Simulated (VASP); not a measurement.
# KIr3 (Im-3m) in VASP: single point with PBE

Aim: the single point of KIr3 with PBE.

Program: VASP 6.6.1. These are calculated values, not measurements. Logs are shortened: lines on timing, memory, paths and dates and some standing lists are left out, and cuts for length are marked.

## 1. The cell of the first run

Symmetry: Im-3m, No. 229, cubic system. Conventional cell: a = 5.362 Å, b = 5.362 Å, c = 5.362 Å, α = 90.00°, β = 90.00°, γ = 90.00°. Within 3.5 Å of K (site symmetry m-3m) lie 6 Ir at 2.68 Å. Ir (site symmetry 4/mmm) has 2 K at 2.68 Å and 4 Ir at 2.68 Å within 3.5 Å.

The cell was generated, and may not be a known phase.

## 2. Single point, PBE

File INCAR:

```
ALGO = Normal
EDIFF = 1E-6
ENCUT = 500
GGA = PE
GGA_COMPAT = False
ISIF = 2
ISMEAR = 0
LASPH = True
LCHARG = True
LELF = True
LREAL = False
LVHAR = True
LWAVE = False
NBANDS = 26
NELM = 120
PREC = Accurate
SIGMA = 0.1
```

File KPOINTS:

```
k-points
0
Gamma
  4 4 4
```

File POSCAR:

```
KIr3
1.0
   -2.6807902124      2.6807902124      2.6807902124
    2.6807902124     -2.6807902124      2.6807902124
    2.6807902124      2.6807902124     -2.6807902124
K Ir
1 3
Direct
    0.0000000000      0.0000000000      0.0000000000
    0.0000000000      0.5000000000      0.5000000000
    0.5000000000      0.0000000000      0.5000000000
    0.5000000000      0.5000000000      0.0000000000
```

Potentials or basis: VASP PAW PBE potentials, release 64 (K_sv, Ir).

The run is started by

```sh
> cat potpaw_PBE.64/K_sv/POTCAR potpaw_PBE.64/Ir/POTCAR > POTCAR
> mpirun -np 1 vasp_std > vasp.out
```

OUTCAR:

```text
EDIFF = 1E-6
   ENCUT = 500
   GGA = PE
   ISIF = 2
   ISMEAR = 0
   LASPH = True
   LREAL = False
   NELM = 120
   PREC = Accurate

 ion  position               nearest neighbor table
   1  0.000  0.000  0.000-   2 2.68   3 2.68   4 2.68   2 2.68   3 2.68   4 2.68
   2  0.000  0.500  0.500-   1 2.68   3 2.68   4 2.68   1 2.68   4 2.68   3 2.68
   3  0.500  0.000  0.500-   1 2.68   2 2.68   4 2.68   4 2.68   1 2.68   2 2.68
   4  0.500  0.500  0.000-   1 2.68   2 2.68   3 2.68   3 2.68   2 2.68   1 2.68

  LATTYP: Found a body centered cubic cell.
 ALAT       =     5.3615804248

  Lattice vectors:

 A1 = (  -2.6807902124,   2.6807902124,   2.6807902124)
 A2 = (   2.6807902124,  -2.6807902124,   2.6807902124)
 A3 = (   2.6807902124,   2.6807902124,  -2.6807902124)

Analysis of symmetry for initial positions (statically):
=====================================================================
 Subroutine PRICEL returns:
 Original cell was already a primitive cell.

 Routine SETGRP: Setting up the symmetry group for a
 body centered cubic supercell.

 Subroutine GETGRP returns: Found 48 space group operations
 (whereof 48 operations were pure point group operations)
 out of a pool of 48 trial point group operations.

The static configuration has the point symmetry O_h .

Analysis of symmetry for dynamics (positions and initial velocities):
=====================================================================
 Subroutine PRICEL returns:
 Original cell was already a primitive cell.

 Routine SETGRP: Setting up the symmetry group for a
 body centered cubic supercell.

 Subroutine GETGRP returns: Found 48 space group operations
 (whereof 48 operations were pure point group operations)
 out of a pool of 48 trial point group operations.

The dynamic configuration has the point symmetry O_h .

 Subroutine INISYM returns: Found 48 space group operations
 (whereof 48 operations are pure point group operations),
 and found     1 'primitive' translations

----------------------------------------------------------------------------------------

                                     Primitive cell

  volume of cell :      77.0635

  direct lattice vectors                    reciprocal lattice vectors
    -2.680790212  2.680790212  2.680790212     0.000000000  0.186512170  0.186512170
     2.680790212 -2.680790212  2.680790212     0.186512170  0.000000000  0.186512170
     2.680790212  2.680790212 -2.680790212     0.186512170  0.186512170  0.000000000

  length of vectors
     4.643264852  4.643264852  4.643264852     0.263768040  0.263768040  0.263768040

  position of ions in fractional coordinates (direct lattice)
     0.000000000  0.000000000  0.000000000
     0.000000000  0.500000000  0.500000000
     0.500000000  0.000000000  0.500000000
     0.500000000  0.500000000  0.000000000

  ion indices of the primitive-cell ions
   primitive index   ion index
                 1           1
                 2           2
                 3           3
                 4           4

----------------------------------------------------------------------------------------

 KPOINTS: k-points

Automatic generation of k-mesh.
 Grid dimensions read from file:
 generate k-points for:    4    4    4

 Generating k-lattice:

  Cartesian coordinates                     Fractional coordinates (reciprocal lattice)
     0.000000000  0.046628043  0.046628043     0.250000000  0.000000000  0.000000000
     0.046628043  0.000000000  0.046628043     0.000000000  0.250000000  0.000000000
     0.046628043  0.046628043  0.000000000     0.000000000  0.000000000  0.250000000

  Length of vectors
     0.065942010  0.065942010  0.065942010

  Shift w.r.t. Gamma in fractional coordinates (k-lattice)
     0.000000000  0.000000000  0.000000000

 Subroutine IBZKPT returns following result:
 ===========================================

 Found      8 irreducible k-points:

 Following reciprocal coordinates:
            Coordinates               Weight
  0.000000  0.000000  0.000000      1.000000
  0.250000  0.000000  0.000000     12.000000
  0.500000  0.000000  0.000000      6.000000
  0.250000  0.250000  0.000000     24.000000
  0.250000  0.250000  0.250000      2.000000
 -0.250000  0.250000  0.250000      6.000000
  0.500000  0.500000  0.250000     12.000000
  0.500000  0.500000  0.500000      1.000000
   k-points           NKPTS =      8   k-points in BZ     NKDIM =      8   number of bands    NBANDS=     26
   number of dos      NEDOS =    301   number of ions     NIONS =      4
   total plane-waves  NPLWV =  46656
   dimension x,y,z NGX =    36 NGY =   36 NGZ =   36
   dimension x,y,z NGXF=    72 NGYF=   72 NGZF=   72
   ions per type =               1   3
   NGX,Y,Z   is equivalent  to a cutoff of  12.89, 12.89, 12.89 a.u.
   NGXF,Y,Z  is equivalent  to a cutoff of  25.78, 25.78, 25.78 a.u.
 SYSTEM =  unknown system
   PREC   = accura    normal or accurate (medium, high low for compatibility)
   ISTART =      0    job   : 0-new  1-cont  2-samecut
   ICHARG =      2    charge: 1-file 2-atom 10-const
   ISPIN  =      1    spin polarized calculation?
   LNONCOLLINEAR =      F non collinear calculations
   LSORBIT =      F    spin-orbit coupling
   LASPH  =      T    aspherical Exc in radial PAW
   ENCUT  =  500.0 eV  36.75 Ry    6.06 a.u.   8.47  8.47  8.47*2*pi/ulx,y,z
   NELM   =    120;   NELMIN=  2; NELMDL= -5     # of ELM steps
   EDIFF  = 0.1E-05   stopping-criterion for ELM
   LREAL  =      F    real-space projection
   EDIFFG = 0.1E-04   stopping-criterion for IOM
   NSW    =      0    number of steps for IOM
   IBRION =     -1    ionic relax: 0-MD 1-quasi-New 2-CG
   NFREE  =      0    steps in history (QN), initial steepest desc. (CG)
   ISIF   =      2    stress and relaxation
   ISYM   =      2    0-nonsym 1-usesym 2-fastsym
   POTIM  = 0.5000    time-step for ionic-motion
   TEBEG  =    0.0;   TEEND  =   0.0 temperature during run
   PSTRESS=    0.0 pullay stress
   NELECT =      36.0000    total number of electrons
   NUPDOWN=      -1.0000    fix difference up-down
   EMIN   =  10.00;   EMAX   =-10.00  energy-range for DOS
   EFERMI =   0.00;   METHOD = LEGACY
   ISMEAR =     0;   SIGMA  =   0.10  broadening in eV -4-tet -1-fermi 0-gaus
   EFERMI_NEDOS =   21; number of points for ismear=-14 and -15
   IALGO  =     38    algorithm
   IMIX   =      4    mixing-type and parameters
     AMIX     =   0.40;   BMIX     =  1.00
     AMIX_MAG =   1.60;   BMIX_MAG =  1.00
  volume/ion in A,a.u.               =      19.27       130.01
  Fermi-wavevector in a.u.,A,eV,Ry     =   1.270261  2.400445 21.953845  1.613562
  Thomas-Fermi vector in A             =   2.403258
   LORBIT       =      0    0 simple, 1 ext, 2 COOP (PROOUT), +10 PAW based schemes
   GGA     = PE    functional components
   LHFCALC =     F    Hartree Fock is set to
   AEXX    =    0.0000 exact exchange contribution
   IVDW    =     0    specifies the selected vdW correction
   LEPSILON=     F    determine dielectric tensor
   LRPA    =     F    only Hartree local field effects (RPA)
 non-spin polarized calculation
 Gauss-broadening in eV      SIGMA  =   0.10
  energy-cutoff  :      500.00
  volume of cell :       77.06
 maximum number of plane-waves:      1974
 NGX is ok and might be reduce to    36

 number of electron      36.0000005 magnetization

 Free energy of the ion-electron system (eV)
  ---------------------------------------------------
  ext. energy  EPLUGINS =         0.00000000
  ---------------------------------------------------
  free energy    TOTEN  =       -20.36897869 eV

  energy without entropy =      -20.32579672  energy(sigma->0) =      -20.34738771

 E-fermi :   4.6403     XC(G=0): -11.5462

 val. band max:        4.6204084997   @ k =   0.2500   0.2500   0.0000
 cond. band min:       4.6442146340   @ k =   0.5000   0.0000   0.0000
 fundamental gap:      0.0238061343
 Fermi energy:         4.6403496531

 k-point     1 :       0.0000    0.0000    0.0000
  band No.  band energies     occupation
      1     -24.0047      2.00000
      2      -7.7199      2.00000
      3      -7.7199      2.00000
      4      -7.7199      2.00000
      5      -2.1245      2.00000
      6       0.1152      2.00000
[... 18 lines left out ...]
     25      12.1920      0.00000
     26      12.7853      0.00000

 k-point     2 :       0.2500    0.0000    0.0000
  band No.  band energies     occupation
      1     -23.9898      2.00000
      2      -7.9233      2.00000
      3      -7.8407      2.00000
      4      -7.7577      2.00000
      5      -1.2963      2.00000
      6       0.3517      2.00000
[... 18 lines left out ...]
     25      12.1101      0.00000
     26      12.8122      0.00000

 k-point     3 :       0.5000    0.0000    0.0000
  band No.  band energies     occupation
      1     -23.9750      2.00000
      2      -8.1001      2.00000
      3      -7.9570      2.00000
      4      -7.7944      2.00000
      5      -0.3937      2.00000
      6       1.2863      2.00000
[... 18 lines left out ...]
     25      10.8329      0.00000
     26      12.4939      0.00000

 k-point     4 :       0.2500    0.2500    0.0000
  band No.  band energies     occupation
      1     -23.9750      2.00000
      2      -8.0490      2.00000
      3      -7.9101      2.00000
      4      -7.8947      2.00000
      5      -0.1489      2.00000
      6       0.6526      2.00000
[... 18 lines left out ...]
     25      11.6143      0.00000
     26      12.5915      0.00000

 k-point     5 :       0.2500    0.2500    0.2500
  band No.  band energies     occupation
      1     -23.9629      2.00000
      2      -8.0362      2.00000
      3      -8.0362      2.00000
      4      -8.0362      2.00000
      5       1.4854      2.00000
      6       1.4854      2.00000
[... 18 lines left out ...]
     25      11.3601      0.00000
     26      12.4598      0.00000

 k-point     6 :      -0.2500    0.2500    0.2500
  band No.  band energies     occupation
      1     -23.9871      2.00000
      2      -8.0230      2.00000
      3      -7.7789      2.00000
      4      -7.7789      2.00000
      5      -0.9793      2.00000
      6       0.1122      2.00000
[... 18 lines left out ...]
     25      12.7212      0.00000
     26      13.6967      0.00000

 k-point     7 :       0.5000    0.5000    0.2500
  band No.  band energies     occupation
      1     -23.9845      2.00000
      2      -7.9559      2.00000
      3      -7.8859      2.00000
      4      -7.7997      2.00000
      5      -0.3793      2.00000
      6       0.2823      2.00000
[... 18 lines left out ...]
     25      12.9537      0.00000
     26      13.3493      0.00000

 k-point     8 :       0.5000    0.5000    0.5000
  band No.  band energies     occupation
      1     -23.9941      2.00000
      2      -7.8050      2.00000
      3      -7.8050      2.00000
      4      -7.8050      2.00000
      5      -0.4358      2.00000
      6      -0.4358      2.00000
[... 18 lines left out ...]
     25      12.8821      0.00000
     26      14.5570      0.00000

------------------------ aborting loop because EDIFF is reached ----------------------------------------

  FORCE on cell =-STRESS in cart. coord.  units (eV):
  Direction    XX          YY          ZZ          XY          YZ          ZX
  --------------------------------------------------------------------------------------
  -------------------------------------------------------------------------------------
  Total        0.2109612      0.2109612      0.2109612     -0.0000000      0.0000000     -0.0000000
  in kB        4.3859596      4.3859596      4.3859596     -0.0000000      0.0000000     -0.0000000
  external PRESSURE =       4.3859596 kB  Pullay stress =       0.0000000 kB

 VOLUME and BASIS-vectors are now :
 -----------------------------------------------------------------------------
  energy-cutoff  :      500.00
  volume of cell :       77.06
      direct lattice vectors                 reciprocal lattice vectors
    -2.680790212  2.680790212  2.680790212     0.000000000  0.186512170  0.186512170
     2.680790212 -2.680790212  2.680790212     0.186512170  0.000000000  0.186512170
     2.680790212  2.680790212 -2.680790212     0.186512170  0.186512170  0.000000000

 POSITION                                       TOTAL-FORCE (eV/Angst)
 -----------------------------------------------------------------------------------
      0.00000      0.00000      0.00000         0.000000     -0.000000      0.000000
      2.68079      0.00000      0.00000        -0.000000     -0.000000      0.000000
      0.00000      2.68079      0.00000        -0.000000      0.000000     -0.000000
      0.00000      0.00000      2.68079         0.000000     -0.000000      0.000000
 -----------------------------------------------------------------------------------
    total drift:                                0.000000      0.000000     -0.000000

  FREE ENERGIE OF THE ION-ELECTRON SYSTEM (eV)
  ---------------------------------------------------
  free  energy   TOTEN  =       -20.3689786905 eV

  energy  without entropy=      -20.3257967212  energy(sigma->0) =      -20.34738771
```

Run time: 16 s. Hardware: 1 thread of Intel Xeon 8481C, shared host; peak memory 0.2 GiB.

What came out:

| Quantity | Value |
| --- | --- |
| Free energy | -20.3690 eV |
| Pressure | 0.4 GPa |
| Band gap on the k mesh | zero (bands 18 and 19 overlap by 1.55 eV) |

Levels at points of the mesh, in eV from the Fermi level:
```
           k point  band 14  band 15  band 16  band 17  band 18  band 19  band 20  band 21
(0.00, 0.00, 0.00)    -0.46    -0.46    -0.46     0.50     0.50     0.50     2.77     4.38
(0.50, 0.00, 0.00)    -1.51    -1.47    -1.18    -1.01     0.00     0.12     0.27     0.28
(0.50, 0.50, 0.50)    -0.88    -0.88    -0.88     0.49     0.49     0.49     1.18     1.18
```

Caveat: the k points lie up to 0.41 Å⁻¹ apart, too coarse for converged energies and pressures of a metal; spin-orbit coupling is left out, which moves the levels of the heavy elements.

The gap in the log of VASP goes by the Fermi energy; the results here count the filled bands.